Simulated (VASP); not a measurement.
A run of VASP 6.6.1:

File INCAR:

```
  PREC = Accurate
  ENCUT = 520
  EDIFF = 1E-8
  ISMEAR = -1
  SIGMA = 0.1
  LREAL = F
  LASPH = T
  NELM = 60
  ALGO = Normal
  ISIF = 2
  LWAVE = F
  LCHARG = T
  GGA = PS
  IBRION = 8
  NSW = 1
```

The input KPOINTS:

```
regular mesh
0
Gamma
  8 8 8
```

The input POSCAR:

```
LuCd
1.0
    3.6442654506      0.0000000000      0.0000000000
    0.0000000000      3.6442654506      0.0000000000
    0.0000000000      0.0000000000      3.6442654506
Lu Cd
1 1
Direct
    0.5000000000      0.5000000000      0.5000000000
    0.0000000000      0.0000000000      0.0000000000
```

Potentials or basis: VASP PAW PBE potentials, release 64 (Lu, Cd).

Launch:

```bash
$ cat potpaw_PBE.64/Lu/POTCAR potpaw_PBE.64/Cd/POTCAR > POTCAR
$ mpirun -np 1 vasp_std > vasp.out
```

Hardware: 1 thread of Intel(R) Xeon(R) 6975P-C (Granite Rapids), on a shared host.

How long does it take, and how much memory?

Run time: 3.2 min on 1 thread of Intel(R) Xeon(R) 6975P-C (Granite Rapids), with other jobs on the host, peak memory 0.35 GiB. Counts: scf iterations 60, k points 35.
